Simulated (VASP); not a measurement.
# Fe: single point with r2SCAN

Fe:

```
Fe
1.0
    -1.43571    1.43571    1.43571
     1.43571   -1.43571    1.43571
     1.43571    1.43571   -1.43571
Fe
1
Direct
  0.00000 0.00000 0.00000
```

```yaml
Program: VASP 6.6.1
Task: single point
Functional: r2SCAN
Potentials_or_basis: VASP PAW PBE potentials, release 64 (Fe)
Cutoff: 660 eV
k_mesh: 12 × 12 × 12
Occupations: fermi-dirac, width 0.05 eV
Spin: collinear spin, ferromagnetic start
Starting_moments: "[0.61] μB"
Fixed_moment: 0.61 μB
```

| Property | Result |
| --- | --- |
| Pressure | -22.7 GPa |
| Net moment | 0.61 μB per cell |
| Site moments | Fe +0.66 μB |
| Valence electrons inside the program's atomic spheres | Fe 7.20 |

It took 78 s on 1 thread of Intel Xeon 8481C (shared host), peak memory 0.17 GiB.

Caveat: the cell stands under tension; the PAW data sets were made with another functional, which shifts forces and pressure a little; the total moment is fixed, so each spin has its own Fermi level and the state may be an excited one.
